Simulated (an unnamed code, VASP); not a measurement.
One calculation of La2O3, two programs

INCAR

```
SYSTEM = La2O3
PREC = Accurate
ENCUT = 600
EDIFF = 1E-6
ISMEAR = 0
SIGMA = 0.1
LREAL = .False.
LASPH = .True.
NELM = 200
ALGO = Normal
ISIF = 2
LWAVE = .False.
LCHARG = .False.
GGA = PE
NBANDS = 28
GGA_COMPAT = .False.
LMAXMIX = 6
```

File KPOINTS:

```
regular mesh
0
Gamma
  6 6 4
  0 0 0
```

Contents of POSCAR:

```
La2O3
1.0
    3.8736541860      0.0217993202      0.0048694832
   -1.9274840559      3.3412886006      0.0537576097
    0.0094329162     -0.0236618134      6.2359694710
La O
2 3
Direct
    0.6883649193      0.3251209382      0.7540865099
    0.3326011293      0.6527614857      0.2462559574
    0.6511891085      0.3024053891      0.3640995242
    0.3369876743      0.6556431546      0.6442065901
    0.0054096953     -0.0046065446     -0.0023830261
```

Input for the unnamed code:

```yaml
crystal:
  lattice:
    - [3.873654186, 0.0217993202, 0.0048694832]
    - [-1.9274840559, 3.3412886006, 0.0537576097]
    - [0.0094329162, -0.0236618134, 6.235969471]
  atoms:
    - { symbol: La, position: [0.6883649193, 0.3251209382, 0.7540865099] }
    - { symbol: La, position: [0.3326011293, 0.6527614857, 0.2462559574] }
    - { symbol: O, position: [0.6511891085, 0.3024053891, 0.3640995242] }
    - { symbol: O, position: [0.3369876743, 0.6556431546, 0.6442065901] }
    - { symbol: O, position: [0.0054096953, -0.0046065446, -0.0023830261] }
basis:
  ecutwfc: 420
kpoints:
  mp_grid: { grid: [6, 6, 4] }
hamiltonian:
  xc: pbe
  pseudopotentials: { kind: paw }
scf:
  occupations: { method: gaussian, width: 0.1 }
output:
  forces: true
  stress: true
  eigenvalues: true
```

Alike in both runs: task single point; functional PBE; k mesh 6 × 6 × 4; occupations gaussian, width 0.1 eV; no spin polarisation.

```csv
,VASP,unnamed code
version,VASP 6.6.1,unnamed code
potentials or method,"VASP PAW PBE potentials, release 64 (La, O)","scalar-relativistic, plane waves, PAW"
plane-wave cutoff (eV),600,420
valence electrons in the cell,40,40
```

The unnamed code gave:

```
gap on the k mesh at the Fermi level (eV)                     : 3.73
least direct gap on the mesh (eV)                             : 3.96
pressure (GPa)                                                : 4.1
traceless stress, the component that is largest in VASP (GPa) : -2.02
rms of the force components (eV/Å)                            : 0.252
```

Problem. Which values does VASP return?

Solution. gap on the k mesh at the Fermi level (eV): 3.75; least direct gap on the mesh (eV): 3.97; pressure (GPa): 3.6; traceless stress, the component that is largest in VASP (GPa): -1.98; rms of the force components (eV/Å): 0.254.

Atom by atom the forces differ by 0.006 eV/Å (rms over components).

Neither program's run includes spin-orbit coupling.

Time and hardware:

- unnamed code: 15 s of wall time on 1 thread of an Intel Xeon Platinum 8259CL (Skylake/Cascade Lake), started by `dft run input.yaml --threads 1 --pin off --max-ram 3072MiB --backend cpu --events-out ev --progress --plain --runs-dir out`.

Each time is that of a single run on a host shared with other jobs, which can slow it. A run may also have computed things that aren't shown. The unnamed code was a development build. These times show the scale of the cost.
